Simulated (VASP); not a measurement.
Write the native input for VASP 6.6.1 that does the following.

```
Task                   : single point
Functional             : PBE
Potentials or basis    : VASP PAW PBE potentials, release 64 (Tl_d, Br)
Cutoff                 : 500 eV
k mesh                 : 7 × 7 × 7
Occupations            : fermi-dirac, width 0.05 eV
Spin                   : no spin polarisation
Dipole correction      : no
Further INCAR settings : ALGO = Normal; EDIFF = 1e-06; NBANDS = 17
```

The structure of TlBr lies in POSCAR:

```
TlBr
1.0
    3.4709333725      0.0000000000      0.0000000000
    0.0000000000      3.4709333725      0.0000000000
    0.0000000000      0.0000000000      3.4709333725
Tl Br
1 1
Direct
    0.0000000000      0.0000000000      0.0000000000
    0.5000000000      0.5000000000      0.5000000000
```

One way to write it, as run:

INCAR

```
ALGO = Normal ; EDIFF = 1E-6
ENCUT = 500 ; GGA = PE
GGA_COMPAT = F ; ISIF = 2
ISMEAR = -1 ; LASPH = T
LCHARG = F ; LREAL = F
LWAVE = F ; NBANDS = 17
NELM = 120 ; PREC = Accurate
SIGMA = 0.05
```

KPOINTS

```
k-points
0
Gamma
  7 7 7
```

Potentials or basis: VASP PAW PBE potentials, release 64 (Tl_d, Br).

The run is started by

```bash
$ cat potpaw_PBE.64/Tl_d/POTCAR potpaw_PBE.64/Br/POTCAR > POTCAR
$ mpirun -np 1 vasp_std > vasp.out
```

It gave:

```
Pressure               : 30.0 GPa
Band gap on the k mesh : 0.66 eV (least direct gap 1.89 eV)
```

Caveat: the cell stands under pressure; spin-orbit coupling is left out, which moves the levels of the heavy elements; an odd mesh through Γ misses points on the zone boundary, where band edges can lie.

Run time: 35 s on 1 thread of Intel Xeon 8259CL, on a shared host, peak memory 0.13 GiB.
